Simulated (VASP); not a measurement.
Write the native input for VASP 6.6.1 that does the following.

```yaml
Task: single point
Functional: r2SCAN
Potentials_or_basis: VASP PAW PBE potentials, release 64 (Ga_d, As)
Cutoff: 550 eV
k_mesh: 8 × 8 × 8
Occupations: gaussian, width 0.02 eV
Spin: no spin polarisation
Dipole_correction: no
Further_INCAR_settings: ALGO = Normal; EDIFF = 1e-06; NBANDS = 16
```

GaAs:

```
Ga As
1.0
     0.00000    2.86126    2.86126
     2.86126    0.00000    2.86126
     2.86126    2.86126    0.00000
Ga As
1 1
Direct
  0.00000 0.00000 0.00000
  0.25000 0.25000 0.25000
```

One way to write it, as run:

POSCAR

```
GaAs
1.0
    0.0000000000      2.8612570836      2.8612570836
    2.8612570836      0.0000000000      2.8612570836
    2.8612570836      2.8612570836      0.0000000000
Ga As
1 1
Direct
    0.0000000000      0.0000000000      0.0000000000
    0.2500000000      0.2500000000      0.2500000000
```

INCAR.step1

```
  PREC = Accurate
  ENCUT = 550
  ISMEAR = 0
  SIGMA = 0.02
  LREAL = F
  LASPH = T
  NELM = 120
  NBANDS = 16
  GGA = PE
  ALGO = Normal
  EDIFF = 1E-5
  LWAVE = T
  LCHARG = F
  GGA_COMPAT = F
```

INCAR.step2

```
  PREC = Accurate
  ENCUT = 550
  EDIFF = 1E-6
  ISMEAR = 0
  SIGMA = 0.02
  LREAL = F
  LASPH = T
  NELM = 120
  ALGO = Normal
  ISIF = 2
  LWAVE = F
  LCHARG = F
  METAGGA = R2SCAN
  LMIXTAU = T
  NBANDS = 16
  ISTART = 1
  GGA_COMPAT = F
```

KPOINTS

```
Automatic mesh
0
Gamma
  8 8 8
```

Potentials or basis: VASP PAW PBE potentials, release 64 (Ga_d, As).

The run is started by

```console
$ cat potpaw_PBE.64/Ga_d/POTCAR potpaw_PBE.64/As/POTCAR > POTCAR
$ cp INCAR.step1 INCAR
$ mpirun -np 1 vasp_std > vasp.out
$ cp INCAR.step2 INCAR
$ mpirun -np 1 vasp_std > vasp.out
```

It gave:

The pressure is -1.9 GPa and the band gap on the k mesh is 0.71 eV.

Caveat: semilocal functionals underestimate gaps, and a narrow one can read as zero; the PAW data sets were made with another functional, which shifts forces and pressure a little.

Wall time 86 s on 1 thread of Intel Xeon 8481C, on a shared host, peak memory 0.19 GiB.
